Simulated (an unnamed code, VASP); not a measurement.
**Two plane-wave programs on WC**

```
W C
1.0
     2.88503    0.00000    0.00000
    -1.44252    2.49851    0.00000
     0.00000    0.00000    2.81153
W C
1 1
Direct
  0.00000 0.00000 0.00000
  0.66667 0.33333 0.50000
```

Alike in both runs: functional LDA; k mesh 24 × 24 × 20; occupations fermi-dirac, width 0.15 eV; no spin polarisation.

The unnamed code relaxed the structure, and its values are those at the end. VASP's run is a single point on that final structure, the one shown.

```csv
,VASP,unnamed code
version,VASP 6.6.1,unnamed code
potentials or method,"VASP PAW LDA potentials, release 64 (W_sv, C_h)","scalar-relativistic, plane waves, PAW"
plane-wave cutoff (eV),1300,420
valence electrons in the cell,18,18
```

```tsv
	VASP	unnamed code	unnamed code less VASP
gap on the k mesh at the Fermi level (eV)	none	none	-
pressure (GPa)	2.5	0.0	-2.50
```

The unnamed code warns that its potentials were made for another functional, while VASP's fit it. LDA's correlation is that of Perdew and Zunger in VASP and of Perdew and Wang (1992) in the unnamed code. A gap of «none» marks a metal or a gap that the smearing closes.

Spin-orbit coupling is off throughout.

Time and hardware:

- unnamed code: 23 s of wall time on 4 threads of an Intel Xeon Platinum 8259CL (Skylake/Cascade Lake), started by `dft run input.yaml --threads 4 --pin off --max-ram 10240MiB --backend cpu --events-out ev --progress --plain --runs-dir out`.

Each run was timed once on a shared host, so it is rough. The unnamed code's time covers its whole relaxation, of 4 steps. The unnamed code was a development build. These times show the scale of the cost.
